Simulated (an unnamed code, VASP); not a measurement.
SnO in VASP and in the unnamed code

```xyz
8
Lattice="3.9397 0.0000 0.0000 0.0000 3.3763 0.0000 0.0000 0.0000 22.8268" Properties=species:S:1:pos:R:3 pbc="T T T"
Sn    0.5080    0.8441    7.1634
Sn    2.4779    2.5322    4.5000
Sn    0.0156    0.0000   14.0268
Sn    1.9854    1.6881   11.3634
O     1.6982    2.5322    6.4972
O    -0.2716    0.8441    5.1662
O     1.2058    1.6881   13.3606
O    -0.7641    0.0000   12.0296
```

Alike in both runs: task single point; functional PBE; dispersion D3(BJ); k mesh 7 × 8 × 1; occupations gaussian, width 0.05 eV; no spin polarisation.

|  | VASP | unnamed code |
| --- | --- | --- |
| version | VASP 6.6.1 | unnamed code |
| potentials or method | VASP PAW PBE potentials, release 64 (Sn_d, O) | scalar-relativistic, plane waves, PAW |
| plane-wave cutoff (eV) | 520 | 420 |
| valence electrons in the cell | 80 | 80 |

VASP gave:

```
gap on the k mesh at the Fermi level (eV) : 2.34
least direct gap on the mesh (eV)         : 2.47
rms of the force components (eV/Å)        : 0.055
```

Task: Estimate the unnamed code's values.

Result: gap on the k mesh at the Fermi level (eV): 2.35; least direct gap on the mesh (eV): 2.48; rms of the force components (eV/Å): 0.026.

The unnamed code's warnings: xc potential rough in thin density.

How long it took:

|  | VASP | unnamed code |
| --- | --- | --- |
| wall time | not given | 67 s |
| run on | 1 core | 2 threads |
| processor | AMD EPYC 9R45 (Zen 5) | Arm Neoverse N1 |
| launch command | `mpirun -np 1 vasp_std > vasp.out` | `dft run input.yaml --threads 2 --pin off --max-ram 6144MiB --backend cpu --events-out ev --progress --plain --runs-dir out` |

Each run was timed once on a shared host, so it is rough. A time includes anything else that the run computed. The unnamed code was a development build. These times show the scale of the cost.
